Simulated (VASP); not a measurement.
Runs of VASP 6.6.1 on Al2Ru. The typed cell holds 3 atoms: a = 4.813 Å, b = 4.757 Å, c = 4.767 Å, α = 141.91°, β = 141.93°, γ = 55.21°. 

```csv
potentials or basis,k mesh,cutoff (eV),second run,gap on the mesh (eV),pressure (GPa),largest force (eV/Å)
"VASP PAW PBE potentials, release 64 (Al, Ru_sv)",1 × 1 × 1,660,valence_matched,1.83,7.7,4.01
"VASP PAW PBE potentials, release 64 (Al, Ru_pv)",4 × 4 × 6,520,-,0.07,0.0,1.10
"VASP PAW PBE potentials, release 64 (Al, Ru_pv)",2 × 2 × 4,520,-,(c),-0.1,1.16
"VASP PAW PBE potentials, release 64 (Al, Ru_pv)",4 × 4 × 4,520,-,(b),0.0,1.08
"VASP PAW PBE potentials, release 64 (Al, Ru_pv)",1 × 1 × 1,520,-,1.75,8.3,(a)
```

Alike in all rows: task single point; level r2SCAN; no spin polarisation; cell as given; smearing gaussian 0.1 eV.

Question: Estimate the missing entries.

Answer: (a) 4.03; (b) 0.26; (c) 0.34.

Caveats: all runs use coarse meshes; the PAW data sets were made with another functional, which shifts forces and pressure a little.

A k mesh can miss the band edges, and the runs leave out spin-orbit coupling on Ru.

The runs don't all hold the same shells in valence.

Run times: 5 timed runs behind this (r2SCAN single point; inputs of 3 atoms) needed 17 s to 2.3 min of wall time each (median 41 s), on one MPI rank of Intel Xeon Platinum 8375C (Ice Lake) or Intel Xeon Platinum 8488C (Sapphire Rapids). Launch command of the longest: `mpirun -np 1 vasp_std > vasp.out`. The hosts were shared, so the times are rough.
